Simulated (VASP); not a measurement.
# Ga2SbN3 (Cmmm) in VASP: further runs

The runs below take Ga2SbN3 through single point, with PBE.

All numbers are computed with VASP 6.6.1; they aren't measurements. Logs are shortened: lines on timing, memory, paths and dates and some standing lists are left out, and cuts for length are marked.

### Step 1. The cell of the first run

Symmetry: Cmmm, No. 65, orthorhombic system. Conventional cell: a = 3.066 Å, b = 16.041 Å, c = 3.394 Å, α = 90.00°, β = 90.00°, γ = 90.00°. Within 3.4 Å of Ga (site symmetry m2m) lie 8 N at 2.46 to 3.02 Å and 6 Ga at 3.07 to 3.39 Å and 2 Sb at 3.10 Å. Within 3.2 Å of Sb (site symmetry mmm) lie 4 N at 2.29 Å and 2 Sb at 3.07 Å and 4 Ga at 3.10 Å. Within 3.1 Å of N (site symmetry mmm) lie 4 Sb at 2.29 Å and 4 Ga at 3.02 Å and 2 N at 3.07 Å. Within 2.6 Å of N (site symmetry m2m) lie 2 N at 1.83 Å and 6 Ga at 2.46 to 2.56 Å.

The cell was generated, and may not be a known phase.

### Step 2. Single point, PBE

INCAR

```
SYSTEM = Ga2SbN3
  PREC = Accurate
  ENCUT = 600
  EDIFF = 1E-6
  ISMEAR = 0
  SIGMA = 0.15
  LREAL = .False.
  LASPH = .True.
  NELM = 120
  ALGO = Normal
  ISIF = 2
  LWAVE = .False.
  LCHARG = .False.
  GGA = PE
  NBANDS = 32
  GGA_COMPAT = .False.
```

KPOINTS

```
regular mesh
0
Gamma
  3 3 3
  0 0 0
```

POSCAR

```
Ga2SbN3
1.0
    1.5330950762     -8.0203639203      0.0000000000
    1.5330950762      8.0203639203      0.0000000000
    0.0000000000      0.0000000000      3.3940674319
Ga Sb N
2 1 3
Direct
    0.1619233941      0.8380766059      0.5000000000
    0.8380766059      0.1619233941      0.5000000000
    0.0000000000      0.0000000000      0.0000000000
    0.5000000000      0.5000000000      0.5000000000
    0.2810427061      0.7189572939      0.0000000000
    0.7189572939      0.2810427061      0.0000000000
```

Potentials or basis: VASP PAW PBE potentials, release 64 (Ga_d, Sb, N).

On the command line:

```console
$ cat potpaw_PBE.64/Ga_d/POTCAR potpaw_PBE.64/Sb/POTCAR potpaw_PBE.64/N/POTCAR > POTCAR
$ mpirun -np 1 vasp_std > vasp.out
```

OUTCAR:

```text
SYSTEM = Ga2SbN3
   PREC = Accurate
   ENCUT = 600
   EDIFF = 1E-6
   ISMEAR = 0
   LREAL = .False.
   LASPH = .True.
   NELM = 120
   ISIF = 2
   GGA = PE

 ion  position               nearest neighbor table
   1  0.162  0.838  0.500-   3 3.10   3 3.10
   2  0.838  0.162  0.500-   3 3.10   3 3.10
   3  0.000  0.000  0.000-   4 2.29   4 2.29   4 2.29   4 2.29   2 3.10   2 3.10   1 3.10   1 3.10

   4  0.500  0.500  0.500-   3 2.29   3 2.29   3 2.29   3 2.29
   5  0.281  0.719  0.000-
   6  0.719  0.281  0.000-

  LATTYP: Found a base centered orthorhombic cell.
 ALAT       =     3.0661901524
 B/A-ratio  =     5.2314850167
 C/A-ratio  =     1.1069331200

  Lattice vectors:

 A1 = (   1.5330950762,  -8.0203639203,   0.0000000000)
 A2 = (   1.5330950762,   8.0203639203,   0.0000000000)
 A3 = (   0.0000000000,   0.0000000000,   3.3940674319)

Analysis of symmetry for initial positions (statically):
=====================================================================
 Subroutine PRICEL returns:
 Original cell was already a primitive cell.

 Routine SETGRP: Setting up the symmetry group for a
 base centered orthorhombic supercell.

 Subroutine GETGRP returns: Found  8 space group operations
 (whereof  8 operations were pure point group operations)
 out of a pool of  8 trial point group operations.

The static configuration has the point symmetry D_2h.

Analysis of symmetry for dynamics (positions and initial velocities):
=====================================================================
 Subroutine PRICEL returns:
 Original cell was already a primitive cell.

 Routine SETGRP: Setting up the symmetry group for a
 base centered orthorhombic supercell.

 Subroutine GETGRP returns: Found  8 space group operations
 (whereof  8 operations were pure point group operations)
 out of a pool of  8 trial point group operations.

The dynamic configuration has the point symmetry D_2h.

 Subroutine INISYM returns: Found  8 space group operations
 (whereof  8 operations are pure point group operations),
 and found     1 'primitive' translations

----------------------------------------------------------------------------------------

                                     Primitive cell

  volume of cell :      83.4668

  direct lattice vectors                    reciprocal lattice vectors
     1.533095076 -8.020363920  0.000000000     0.326137633 -0.062341311  0.000000000
     1.533095076  8.020363920  0.000000000     0.326137633  0.062341311  0.000000000
     0.000000000  0.000000000  3.394067432     0.000000000  0.000000000  0.294631742

  length of vectors
     8.165575174  8.165575174  3.394067432     0.332042460  0.332042460  0.294631742

  position of ions in fractional coordinates (direct lattice)
     0.161923394  0.838076606  0.500000000
     0.838076606  0.161923394  0.500000000
     0.000000000  0.000000000  0.000000000
     0.500000000  0.500000000  0.500000000
     0.281042706  0.718957294  0.000000000
     0.718957294  0.281042706  0.000000000

  ion indices of the primitive-cell ions
   primitive index   ion index
                 1           1
                 2           2
                 3           3
                 4           4
                 5           5
                 6           6

----------------------------------------------------------------------------------------

 KPOINTS: regular mesh

Automatic generation of k-mesh.
 Grid dimensions read from file:
 generate k-points for:    3    3    3

 Generating k-lattice:

  Cartesian coordinates                     Fractional coordinates (reciprocal lattice)
     0.108712544 -0.020780437  0.000000000     0.333333333  0.000000000  0.000000000
     0.108712544  0.020780437  0.000000000     0.000000000  0.333333333  0.000000000
     0.000000000  0.000000000  0.098210581     0.000000000  0.000000000  0.333333333

  Length of vectors
     0.110680820  0.110680820  0.098210581

  Shift w.r.t. Gamma in fractional coordinates (k-lattice)
     0.000000000  0.000000000  0.000000000

 Subroutine IBZKPT returns following result:
 ===========================================

 Found      8 irreducible k-points:

 Following reciprocal coordinates:
            Coordinates               Weight
  0.000000  0.000000  0.000000      1.000000
  0.333333  0.000000  0.000000      4.000000
  0.333333  0.333333  0.000000      2.000000
 -0.333333  0.333333  0.000000      2.000000
  0.000000  0.000000  0.333333      2.000000
  0.333333  0.000000  0.333333      8.000000
  0.333333  0.333333  0.333333      4.000000
 -0.333333  0.333333  0.333333      4.000000
   k-points           NKPTS =      8   k-points in BZ     NKDIM =      8   number of bands    NBANDS=     32
   number of dos      NEDOS =    301   number of ions     NIONS =      6
   total plane-waves  NPLWV = 137200
   dimension x,y,z NGX =    70 NGY =   70 NGZ =   28
   dimension x,y,z NGXF=   140 NGYF=  140 NGZF=   56
   ions per type =               2   1   3
   NGX,Y,Z   is equivalent  to a cutoff of  14.25, 14.25, 13.71 a.u.
   NGXF,Y,Z  is equivalent  to a cutoff of  28.50, 28.50, 27.43 a.u.
 SYSTEM =  Ga2SbN3
   PREC   = accura    normal or accurate (medium, high low for compatibility)
   ISTART =      0    job   : 0-new  1-cont  2-samecut
   ICHARG =      2    charge: 1-file 2-atom 10-const
   ISPIN  =      1    spin polarized calculation?
   LNONCOLLINEAR =      F non collinear calculations
   LSORBIT =      F    spin-orbit coupling
   LASPH  =      T    aspherical Exc in radial PAW
   ENCUT  =  600.0 eV  44.10 Ry    6.64 a.u.  16.31 16.31  6.78*2*pi/ulx,y,z
   NELM   =    120;   NELMIN=  2; NELMDL= -5     # of ELM steps
   EDIFF  = 0.1E-05   stopping-criterion for ELM
   LREAL  =      F    real-space projection
   EDIFFG = 0.1E-04   stopping-criterion for IOM
   NSW    =      0    number of steps for IOM
   IBRION =     -1    ionic relax: 0-MD 1-quasi-New 2-CG
   NFREE  =      0    steps in history (QN), initial steepest desc. (CG)
   ISIF   =      2    stress and relaxation
   ISYM   =      2    0-nonsym 1-usesym 2-fastsym
   POTIM  = 0.5000    time-step for ionic-motion
   TEBEG  =    0.0;   TEEND  =   0.0 temperature during run
   PSTRESS=    0.0 pullay stress
   NELECT =      46.0000    total number of electrons
   NUPDOWN=      -1.0000    fix difference up-down
   EMIN   =  10.00;   EMAX   =-10.00  energy-range for DOS
   EFERMI =   0.00;   METHOD = LEGACY
   ISMEAR =     0;   SIGMA  =   0.15  broadening in eV -4-tet -1-fermi 0-gaus
   EFERMI_NEDOS =   21; number of points for ismear=-14 and -15
   IALGO  =     38    algorithm
   IMIX   =      4    mixing-type and parameters
     AMIX     =   0.40;   BMIX     =  1.00
     AMIX_MAG =   1.60;   BMIX_MAG =  1.00
  volume/ion in A,a.u.               =      13.91        93.88
  Fermi-wavevector in a.u.,A,eV,Ry     =   1.342218  2.536423 24.511546  1.801548
  Thomas-Fermi vector in A             =   2.470389
   LORBIT       =      0    0 simple, 1 ext, 2 COOP (PROOUT), +10 PAW based schemes
   GGA     = PE    functional components
   LHFCALC =     F    Hartree Fock is set to
   AEXX    =    0.0000 exact exchange contribution
   IVDW    =     0    specifies the selected vdW correction
   LEPSILON=     F    determine dielectric tensor
   LRPA    =     F    only Hartree local field effects (RPA)
 non-spin polarized calculation
 Gauss-broadening in eV      SIGMA  =   0.15
  energy-cutoff  :      600.00
  volume of cell :       83.47
 maximum number of plane-waves:      2802
 NGX is ok and might be reduce to    70
   NGX = 33   NGY = 33   NGZ = 13

 number of electron      46.0000002 magnetization

 Free energy of the ion-electron system (eV)
  ---------------------------------------------------
  ext. energy  EPLUGINS =         0.00000000
  ---------------------------------------------------
  free energy    TOTEN  =       -28.10574588 eV

  energy without entropy =      -28.08148233  energy(sigma->0) =      -28.09361411

 E-fermi :   6.7242     XC(G=0): -11.1994

 val. band max:        6.5255645582   @ k =  -0.3333   0.3333   0.3333
 cond. band min:       6.7426149133   @ k =   0.0000   0.0000   0.3333
 fundamental gap:      0.2170503552
 Fermi energy:         6.7241973512

 k-point     1 :       0.0000    0.0000    0.0000
  band No.  band energies     occupation
      1     -11.3881      2.00000
      2      -9.4437      2.00000
      3      -8.2226      2.00000
      4      -8.1596      2.00000
      5      -8.1192      2.00000
      6      -8.1012      2.00000
[... 24 lines left out ...]
     31      14.9352      0.00000
     32      15.0384      0.00000

 k-point     2 :       0.3333    0.0000    0.0000
  band No.  band energies     occupation
      1     -10.0946      2.00000
      2      -8.3549      2.00000
      3      -8.2259      2.00000
      4      -8.1257      2.00000
      5      -8.0926      2.00000
      6      -8.0896      2.00000
[... 24 lines left out ...]
     31      11.7963      0.00000
     32      12.9583      0.00000

 k-point     3 :       0.3333    0.3333    0.0000
  band No.  band energies     occupation
      1     -10.0920      2.00000
      2      -8.3922      2.00000
      3      -8.1248      2.00000
      4      -8.1210      2.00000
      5      -8.0921      2.00000
      6      -8.0703      2.00000
[... 24 lines left out ...]
     31      13.2198      0.00000
     32      13.6380      0.00000

 k-point     4 :      -0.3333    0.3333    0.0000
  band No.  band energies     occupation
      1     -11.3833      2.00000
      2      -9.4573      2.00000
      3      -8.2181      2.00000
      4      -8.1622      2.00000
      5      -8.1192      2.00000
      6      -8.1113      2.00000
[... 24 lines left out ...]
     31      13.5100      0.00000
     32      14.6703      0.00000

 k-point     5 :       0.0000    0.0000    0.3333
  band No.  band energies     occupation
      1     -11.0729      2.00000
      2      -8.5266      2.00000
      3      -8.1910      2.00000
      4      -8.1417      2.00000
      5      -8.0733      2.00000
      6      -8.0654      2.00000
[... 24 lines left out ...]
     31      13.1663      0.00000
     32      14.1556      0.00000

 k-point     6 :       0.3333    0.0000    0.3333
  band No.  band energies     occupation
      1      -9.8996      2.00000
      2      -8.3109      2.00000
      3      -8.1424      2.00000
      4      -8.1239      2.00000
      5      -8.0916      2.00000
      6      -8.0772      2.00000
[... 24 lines left out ...]
     31      11.9990      0.00000
     32      12.3854      0.00000

 k-point     7 :       0.3333    0.3333    0.3333
  band No.  band energies     occupation
      1      -9.8992      2.00000
      2      -8.3121      2.00000
      3      -8.1624      2.00000
      4      -8.1217      2.00000
      5      -8.0878      2.00000
      6      -8.0797      2.00000
[... 24 lines left out ...]
     31      11.9223      0.00000
     32      12.3549      0.00000

 k-point     8 :      -0.3333    0.3333    0.3333
  band No.  band energies     occupation
      1     -11.0719      2.00000
      2      -8.5177      2.00000
      3      -8.1829      2.00000
      4      -8.1480      2.00000
      5      -8.0771      2.00000
      6      -8.0656      2.00000
[... 24 lines left out ...]
     31      13.4724      0.00000
     32      14.0997      0.00000

------------------------ aborting loop because EDIFF is reached ----------------------------------------

  FORCE on cell =-STRESS in cart. coord.  units (eV):
  Direction    XX          YY          ZZ          XY          YZ          ZX
  --------------------------------------------------------------------------------------
  -------------------------------------------------------------------------------------
  Total       -0.2337992      0.1594611      0.1324260      0.0000000      0.0000000      0.0000000
  in kB       -4.4878666      3.0609183      2.5419692      0.0000000      0.0000000      0.0000000
  external PRESSURE =       0.3716736 kB  Pullay stress =       0.0000000 kB

 VOLUME and BASIS-vectors are now :
 -----------------------------------------------------------------------------
  energy-cutoff  :      600.00
  volume of cell :       83.47
      direct lattice vectors                 reciprocal lattice vectors
     1.533095076 -8.020363920  0.000000000     0.326137633 -0.062341311  0.000000000
     1.533095076  8.020363920  0.000000000     0.326137633  0.062341311  0.000000000
     0.000000000  0.000000000  3.394067432     0.000000000  0.000000000  0.294631742

 POSITION                                       TOTAL-FORCE (eV/Angst)
 -----------------------------------------------------------------------------------
      1.53310      5.42299      1.69703        -0.000000      0.018036      0.000000
      1.53310     -5.42299      1.69703        -0.000000     -0.018036     -0.000000
      0.00000      0.00000      0.00000         0.000000     -0.000000     -0.000000
      1.53310      0.00000      1.69703        -0.000000     -0.000000     -0.000000
      1.53310      3.51223      0.00000        -0.000000      0.055420     -0.000000
      1.53310     -3.51223      0.00000        -0.000000     -0.055420     -0.000000
 -----------------------------------------------------------------------------------
    total drift:                               -0.000000      0.000000     -0.000000

  FREE ENERGIE OF THE ION-ELECTRON SYSTEM (eV)
  ---------------------------------------------------
  free  energy   TOTEN  =       -28.1057458815 eV

  energy  without entropy=      -28.0814823319  energy(sigma->0) =      -28.09361411
```

Wall time 66 s (1 thread of Intel Xeon (Emerald Rapids), shared host); peak memory 0.37 GiB.

Results:

- Free energy: -28.1057 eV
- Pressure: 0.0 GPa
- Largest force: 0.055 eV/Å
- Band gap on the k mesh: 0.06 eV (least direct gap 0.56 eV)

Forces in eV/Å, atoms in the order of the input:
```
Ga   0.000  0.018  0.000
Ga   0.000 -0.018  0.000
Sb   0.000  0.000  0.000
N    0.000  0.000  0.000
N    0.000  0.055  0.000
N    0.000 -0.055  0.000
```

Stress tensor (GPa, compression positive):
```
-0.45  0.00  0.00
 0.00  0.31  0.00
 0.00  0.00  0.25
```

Caveat: the k points lie up to 0.70 Å⁻¹ apart; the smearing spreads over this small gap; semilocal functionals underestimate gaps, and a narrow one can read as zero; spin-orbit coupling is left out, which moves the levels of the heavy elements. A k mesh can miss the band edges.

(Part 1 of 2 ends here.)

The gap in the log of VASP goes by the Fermi energy; the results here count the filled bands.